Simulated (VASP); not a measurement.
# Al (a cell with a defect) in VASP: single point with PBEsol

Aim: the single point of Al (a cell with a defect) with PBEsol.

All numbers are computed with VASP 6.6.1; they aren't measurements. Logs are shortened: lines on timing, memory, paths and dates and some standing lists are left out, and cuts for length are marked.

### 1 The cell of the first run

The cell holds a defect, 33 atoms: a = 8.100 Å, b = 8.100 Å, c = 8.100 Å, α = 90.00°, β = 90.00°, γ = 90.00°.

### 2 Single point, PBEsol

INCAR

```
SYSTEM = Al
  PREC = Accurate
  ENCUT = 520
  EDIFF = 1E-6
  ISMEAR = 0
  SIGMA = 0.05
  LREAL = Auto
  LASPH = .True.
  NELM = 80
  ALGO = Normal
  ISIF = 2
  LWAVE = .False.
  LCHARG = .False.
  GGA = PS
  NBANDS = 72
```

KPOINTS

```
regular mesh
0
Gamma
  3 3 3
  0 0 0
```

POSCAR

```
Al
1.0
    8.1000000000      0.0000000000      0.0000000000
    0.0000000000      8.1000000000      0.0000000000
    0.0000000000      0.0000000000      8.1000000000
Al
33
Direct
    0.5019296296     -0.0044766667     -0.0021244444
    0.7538833333      0.2479514815     -0.0030209877
    0.7719969136     -0.0227887654      0.2428640741
    0.0051503704      0.0053867901     -0.0044862963
    0.2443481481      0.2450832099     -0.0301074074
    0.5060701235      0.5072959259     -0.0313993827
    0.7464185185      0.7456108642     -0.0033474074
    0.2587659259      0.0104385185      0.2488571605
    0.5709390123      0.1800388889      0.2755471605
    0.7409141975      0.4924082716      0.2495525926
    0.5014487654     -0.0148995062      0.5144743210
    0.7647214815      0.2472800000      0.5156172840
    0.7540518519     -0.0041996296      0.7529529630
   -0.0051924691      0.5016144444     -0.0031222222
    0.2476767901      0.7543007407     -0.0019328395
    0.0066029630      0.2558281481      0.2490741975
    0.1768166667      0.5638230864      0.2745730864
    0.4908318519      0.7393541975      0.2492912346
    0.0044292593      0.0046027160      0.5017325926
    0.2511019753      0.2522498765      0.5074516049
    0.4991841975      0.4992008642      0.5081037037
    0.7465158025      0.7463117284      0.5001703704
    0.2510354321     -0.0011117284      0.7500882716
    0.5057034568      0.2439420988      0.7464860494
    0.7503375309      0.4993707407      0.7501050617
   -0.0159500000      0.7753197531      0.2435075309
   -0.0156224691      0.5016235802      0.5161145679
    0.2467798765      0.7640956790      0.5121395062
   -0.0006232099      0.2509874074      0.7506591358
    0.2438343210      0.5068490123      0.7462588889
    0.4989017284      0.7514656790      0.7495475309
   -0.0037443210      0.7544066667      0.7527188889
    0.3779311111      0.3757406173      0.2186143210
```

Potentials or basis: VASP PAW PBE potentials, release 64 (Al).

Run with:

```
$ cat potpaw_PBE.64/Al/POTCAR > POTCAR
$ mpirun -np 1 vasp_std > vasp.out
```

OUTCAR:

```text
SYSTEM = Al
   PREC = Accurate
   ENCUT = 520
   EDIFF = 1E-6
   ISMEAR = 0
   LREAL = Auto
   LASPH = .True.
   NELM = 80
   ISIF = 2
   GGA = PS

 ion  position               nearest neighbor table
   1  0.502  0.996  0.998-   9 2.76  31 2.82   7 2.83   8 2.83  15 2.84  13 2.85  23 2.86  24 2.86
                             2 2.89  18 2.91   5 2.91   3 2.96
   2  0.754  0.248  0.997-   9 2.75  29 2.82   4 2.83  14 2.83  13 2.84  10 2.85  25 2.85  24 2.86
                             1 2.89  16 2.89   6 2.91   3 2.97
   3  0.772  0.977  0.243-   9 2.33  26 2.37   7 2.75   4 2.76  22 2.81  19 2.83  16 2.95   1 2.96
                             2 2.97  18 2.98  11 3.11  12 3.11
   4  0.005  0.005  0.996-  26 2.75   5 2.75   3 2.76  29 2.81  23 2.81  15 2.83   2 2.83  13 2.83
                            32 2.83  16 2.89   8 2.90   7 2.97
   5  0.244  0.245  0.970-  33 2.52  29 2.66  23 2.67   4 2.75  24 2.79  30 2.79  14 2.91   1 2.91
                             8 2.95  16 2.97   6 3.00
   6  0.506  0.507  0.969-  33 2.51  25 2.66  31 2.66   7 2.75  30 2.78  24 2.79  15 2.91   2 2.91
                            18 2.95  10 2.97   5 3.00
   7  0.746  0.746  0.997-   3 2.75   6 2.75  26 2.79  14 2.82  25 2.82  32 2.83  13 2.83   1 2.83
                            31 2.83  10 2.90  18 2.91   4 2.97
   8  0.259  0.010  0.249-   1 2.83  16 2.85  20 2.87   9 2.89  18 2.89   4 2.90  15 2.91  19 2.91
                            11 2.92  28 2.92  26 2.93   5 2.95  33 3.12
   9  0.571  0.180  0.276-  33 2.27   3 2.33  12 2.56  11 2.56   2 2.75   1 2.76   8 2.89  10 2.89
[... 35 lines left out ...]
  27  0.984  0.502  0.516-  17 2.55  25 2.68  12 2.72  22 2.77  29 2.78  32 2.81  30 2.81  10 2.93
                            16 2.95  20 2.96  28 3.01  26 3.13
  28  0.247  0.764  0.512-  17 2.58  23 2.71  11 2.73  19 2.77  31 2.81  32 2.81  30 2.82  18 2.91
                             8 2.92  21 2.96  27 3.01  26 3.04
  29  0.999  0.251  0.751-   5 2.66  12 2.69  27 2.78   4 2.81   2 2.82  20 2.84  19 2.84  14 2.85
                            25 2.85  30 2.87  13 2.87  23 2.89
  30  0.244  0.507  0.746-   6 2.78   5 2.79  27 2.81  28 2.82  20 2.83  21 2.83  32 2.84  15 2.86
                            14 2.86  31 2.86  29 2.87  24 3.01
  31  0.499  0.751  0.750-   6 2.66  11 2.68  28 2.81   1 2.82  21 2.83   7 2.83  23 2.84  22 2.85
                            13 2.86  15 2.86  30 2.86  25 2.88
  32  0.996  0.754  0.753-  13 2.77  27 2.81  28 2.81   7 2.83   4 2.83  30 2.84  15 2.85  14 2.85
                            23 2.86  25 2.87  19 2.87  22 2.88
  33  0.378  0.376  0.219-   9 2.27  17 2.28   6 2.51   5 2.52  21 2.73  20 2.74  18 3.09  10 3.10
                             8 3.12  16 3.17

  LATTYP: Found a simple cubic cell.
 ALAT       =     8.1000000000

  Lattice vectors:

 A1 = (   8.1000000000,   0.0000000000,   0.0000000000)
 A2 = (   0.0000000000,   8.1000000000,   0.0000000000)
 A3 = (   0.0000000000,   0.0000000000,   8.1000000000)

Analysis of symmetry for initial positions (statically):
=====================================================================
 Subroutine PRICEL returns:
 Original cell was already a primitive cell.

 Routine SETGRP: Setting up the symmetry group for a
 simple cubic supercell.

 Subroutine GETGRP returns: Found  1 space group operations
 (whereof  1 operations were pure point group operations)
 out of a pool of 48 trial point group operations.

The static configuration has the point symmetry C_1 .

Analysis of symmetry for dynamics (positions and initial velocities):
=====================================================================
 Subroutine PRICEL returns:
 Original cell was already a primitive cell.

 Routine SETGRP: Setting up the symmetry group for a
 simple cubic supercell.

 Subroutine GETGRP returns: Found  1 space group operations
 (whereof  1 operations were pure point group operations)
 out of a pool of 48 trial point group operations.

The dynamic configuration has the point symmetry C_1 .

 Subroutine INISYM returns: Found  1 space group operations
 (whereof  1 operations are pure point group operations),
 and found     1 'primitive' translations

----------------------------------------------------------------------------------------

                                     Primitive cell

  volume of cell :     531.4410

  direct lattice vectors                    reciprocal lattice vectors
     8.100000000  0.000000000  0.000000000     0.123456790  0.000000000  0.000000000
     0.000000000  8.100000000  0.000000000     0.000000000  0.123456790  0.000000000
     0.000000000  0.000000000  8.100000000     0.000000000  0.000000000  0.123456790

  length of vectors
     8.100000000  8.100000000  8.100000000     0.123456790  0.123456790  0.123456790

  position of ions in fractional coordinates (direct lattice)
     0.501929630  0.995523333  0.997875556
[... 88 lines left out ...]
     0.000000000  0.000000000  0.000000000

 Subroutine IBZKPT returns following result:
 ===========================================

 Found     14 irreducible k-points:

 Following reciprocal coordinates:
            Coordinates               Weight
  0.000000  0.000000  0.000000      1.000000
  0.333333  0.000000  0.000000      2.000000
  0.000000  0.333333  0.000000      2.000000
  0.000000  0.000000  0.333333      2.000000
  0.333333  0.333333  0.000000      2.000000
  0.000000  0.333333  0.333333      2.000000
  0.333333  0.000000  0.333333      2.000000
 -0.333333  0.333333  0.000000      2.000000
 -0.333333  0.000000  0.333333      2.000000
  0.000000 -0.333333  0.333333      2.000000
  0.333333  0.333333  0.333333      2.000000
 -0.333333  0.333333  0.333333      2.000000
 -0.333333 -0.333333  0.333333      2.000000
  0.333333 -0.333333  0.333333      2.000000
   k-points           NKPTS =     14   k-points in BZ     NKDIM =     14   number of bands    NBANDS=     72
   number of dos      NEDOS =    301   number of ions     NIONS =     33
   total plane-waves  NPLWV = 216000
   dimension x,y,z NGX =    60 NGY =   60 NGZ =   60
   dimension x,y,z NGXF=   120 NGYF=  120 NGZF=  120
   ions per type =              33
   NGX,Y,Z   is equivalent  to a cutoff of  12.31, 12.31, 12.31 a.u.
   NGXF,Y,Z  is equivalent  to a cutoff of  24.63, 24.63, 24.63 a.u.
 SYSTEM =  Al
   PREC   = accura    normal or accurate (medium, high low for compatibility)
   ISTART =      0    job   : 0-new  1-cont  2-samecut
   ICHARG =      2    charge: 1-file 2-atom 10-const
   ISPIN  =      1    spin polarized calculation?
   LNONCOLLINEAR =      F non collinear calculations
   LSORBIT =      F    spin-orbit coupling
   LASPH  =      T    aspherical Exc in radial PAW
   ENCUT  =  520.0 eV  38.22 Ry    6.18 a.u.  15.06 15.06 15.06*2*pi/ulx,y,z
   NELM   =     80;   NELMIN=  2; NELMDL= -5     # of ELM steps
   EDIFF  = 0.1E-05   stopping-criterion for ELM
   LREAL  =      T    real-space projection
   EDIFFG = 0.1E-04   stopping-criterion for IOM
   NSW    =      0    number of steps for IOM
   IBRION =     -1    ionic relax: 0-MD 1-quasi-New 2-CG
   NFREE  =      0    steps in history (QN), initial steepest desc. (CG)
   ISIF   =      2    stress and relaxation
   ISYM   =      2    0-nonsym 1-usesym 2-fastsym
   POTIM  = 0.5000    time-step for ionic-motion
   TEBEG  =    0.0;   TEEND  =   0.0 temperature during run
   PSTRESS=    0.0 pullay stress
   NELECT =      99.0000    total number of electrons
   NUPDOWN=      -1.0000    fix difference up-down
   EMIN   =  10.00;   EMAX   =-10.00  energy-range for DOS
   EFERMI =   0.00;   METHOD = LEGACY
   ISMEAR =     0;   SIGMA  =   0.05  broadening in eV -4-tet -1-fermi 0-gaus
   EFERMI_NEDOS =   21; number of points for ismear=-14 and -15
   IALGO  =     38    algorithm
   IMIX   =      4    mixing-type and parameters
     AMIX     =   0.40;   BMIX     =  1.00
     AMIX_MAG =   1.60;   BMIX_MAG =  1.00
  volume/ion in A,a.u.               =      16.10       108.68
  Fermi-wavevector in a.u.,A,eV,Ry     =   0.934978  1.766853 11.894002  0.874184
  Thomas-Fermi vector in A             =   2.061839
   LORBIT       =      0    0 simple, 1 ext, 2 COOP (PROOUT), +10 PAW based schemes
   GGA     = PS    functional components
   LHFCALC =     F    Hartree Fock is set to
   AEXX    =    0.0000 exact exchange contribution
   IVDW    =     0    specifies the selected vdW correction
   LEPSILON=     F    determine dielectric tensor
   LRPA    =     F    only Hartree local field effects (RPA)
 non-spin polarized calculation
 Gauss-broadening in eV      SIGMA  =   0.05
  energy-cutoff  :      520.00
  volume of cell :      531.44
 maximum number of plane-waves:     14358
   NGX = 31   NGY = 31   NGZ = 31

 number of electron      99.0000000 magnetization

 Free energy of the ion-electron system (eV)
  ---------------------------------------------------
  ext. energy  EPLUGINS =         0.00000000
  ---------------------------------------------------
  free energy    TOTEN  =      -132.00324211 eV

  energy without entropy =     -131.98540232  energy(sigma->0) =     -131.99432222

 E-fermi :   8.1725     XC(G=0): -10.3349

 val. band max:        8.1544307145   @ k =   0.3333   0.0000   0.0000
 cond. band min:       8.1758937707   @ k =   0.0000   0.0000   0.3333
 fundamental gap:      0.0214630562
 Fermi energy:         8.1725477485

 k-point     1 :       0.0000    0.0000    0.0000
  band No.  band energies     occupation
      1      -3.1207      2.00000
      2      -1.0064      2.00000
      3      -0.9419      2.00000
      4      -0.9385      2.00000
      5      -0.8571      2.00000
      6      -0.8459      2.00000
[... 885 lines left out ...]
     60       9.7800      0.00000
     61       9.8391      0.00000
 [bands above 61 left out]

------------------------ aborting loop because EDIFF is reached ----------------------------------------

  FORCE on cell =-STRESS in cart. coord.  units (eV):
  Direction    XX          YY          ZZ          XY          YZ          ZX
  --------------------------------------------------------------------------------------
  -------------------------------------------------------------------------------------
  Total       13.7548250     13.9821639      9.3545533    -11.7359172     -0.2018857     -0.1216115
  in kB       41.4677619     42.1531385     28.2019138    -35.3812003     -0.6086409     -0.3666318
  external PRESSURE =      37.2742714 kB  Pullay stress =       0.0000000 kB

 VOLUME and BASIS-vectors are now :
 -----------------------------------------------------------------------------
  energy-cutoff  :      520.00
  volume of cell :      531.44
      direct lattice vectors                 reciprocal lattice vectors
     8.100000000  0.000000000  0.000000000     0.123456790  0.000000000  0.000000000
     0.000000000  8.100000000  0.000000000     0.000000000  0.123456790  0.000000000
     0.000000000  0.000000000  8.100000000     0.000000000  0.000000000  0.123456790

 POSITION                                       TOTAL-FORCE (eV/Angst)
 -----------------------------------------------------------------------------------
      4.06563      8.06374      8.08279         0.007375     -0.002866     -0.014393
      6.10645      2.00841      8.07553        -0.021949      0.016043     -0.002495
      6.25318      7.91541      1.96720        -0.055740     -0.035455     -0.024980
      0.04172      0.04363      8.06366        -0.002962     -0.004723     -0.003100
      1.97922      1.98517      7.85613        -0.003957     -0.009184      0.001840
      4.09917      4.10910      7.84567        -0.004557     -0.004578      0.000874
[... 25 lines left out ...]
      8.06967      6.11069      6.09702         0.003737     -0.011380     -0.003476
      3.06124      3.04350      1.77078         0.069034      0.071585     -0.064123
 -----------------------------------------------------------------------------------
    total drift:                                0.005539      0.004066     -0.009703

  FREE ENERGIE OF THE ION-ELECTRON SYSTEM (eV)
  ---------------------------------------------------
  free  energy   TOTEN  =      -132.0032421121 eV

  energy  without entropy=     -131.9854023226  energy(sigma->0) =     -131.99432222
```

Run time: 5.5 min. Hardware: 1 thread of Intel Xeon 6975P-C (Granite Rapids), shared host; peak memory 0.64 GiB.

Results:

| Quantity | Value |
| --- | --- |
| Free energy | -132.0032 eV |
| Pressure | 3.7 GPa |
| Largest force | 0.174 eV/Å |
| Band gap on the k mesh | zero (an odd number of electrons rules out a gap without spin polarisation) |

Forces in eV/Å, atoms in the order of the input:
```
Al   0.007 -0.003 -0.014
Al  -0.022  0.016 -0.002
Al  -0.056 -0.035 -0.025
Al  -0.003 -0.005 -0.003
Al  -0.004 -0.009  0.002
Al  -0.005 -0.005  0.001
Al  -0.007 -0.008  0.004
Al   0.017  0.029  0.018
Al  -0.117  0.105  0.052
Al   0.011  0.002  0.000
Al   0.005 -0.006 -0.009
Al  -0.013  0.014  0.011
Al  -0.012  0.002 -0.003
Al   0.003  0.000 -0.009
Al   0.013 -0.020 -0.003
Al   0.028  0.019  0.016
Al   0.056 -0.155  0.054
Al  -0.006  0.004  0.001
Al   0.005  0.003  0.003
Al  -0.005 -0.005 -0.022
Al  -0.008 -0.008  0.008
Al  -0.007 -0.003  0.005
Al   0.010 -0.009 -0.006
Al  -0.008  0.009  0.001
Al   0.001 -0.008  0.006
Al   0.019  0.002 -0.022
Al   0.001  0.007 -0.003
Al   0.020 -0.004  0.006
Al  -0.004  0.011 -0.002
Al   0.010 -0.010  0.001
Al  -0.004  0.007  0.003
Al   0.004 -0.011 -0.003
Al   0.069  0.072 -0.064
```

Levels at points of the mesh, in eV from the Fermi level:
```tsv
k point	band 47	band 48	band 49	band 50	band 51	band 52
(0.00, 0.00, 0.00)	-0.23	-0.21	-0.13	0.03	0.08	0.28
```

Caveat: the PAW data sets were made with another functional, which shifts forces and pressure a little.

The gap in the log of VASP goes by the Fermi energy; the results here count the filled bands.